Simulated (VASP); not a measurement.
Ni:

```
CELL_PARAMETERS angstrom
0.00000 1.77280 1.77280
1.77280 0.00000 1.77280
1.77280 1.77280 0.00000
ATOMIC_POSITIONS crystal
Ni 0.00000 0.00000 0.00000
```

Base run:

| Property | Result |
| --- | --- |
| Program | VASP 6.6.1 |
| Functional | PBE |
| Potentials or basis | VASP PAW PBE potentials, release 64 (Ni) |
| Cutoff | 600 eV |
| k mesh | 11 × 11 × 11 |
| Occupations | gaussian, width 0.1 eV |
| Spin | collinear spin, ferromagnetic start |
| Starting moments | [0.92] μB |
| Fixed moment | 0.92 μB |

Its results: pressure -2.0 GPa; net moment 0.92 μB per cell; site moments Ni +0.92 μB.

**Question.** After a change of settings the same cell gave: pressure -4.8 GPa; net moment 0.58 μB per cell; site moments Ni +0.59 μB. Which change was it?
A. fixed moment from 0.92 μB to 0.69 μB; moments at the start from [0.92] to [0.69]
B. fixed moment from 0.92 μB to none; moments at the start from [0.92] to [0.2]
C. fixed moment from 0.92 μB to 1.84 μB; moments at the start from [0.92] to [1.84]

**Answer.** B.

Caveats: the total moment is fixed, so each spin has its own Fermi level and the state may be an excited one (at least some runs); the cell stands under tension (at least some runs).

Time and hardware: 4 timed runs behind this (PBE single point) took 18 to 23 s of wall time each, on one MPI rank of Intel Xeon 8481C. Launch command: `mpirun -np 1 vasp_std > vasp.out`. The hosts were shared, so the times are rough.
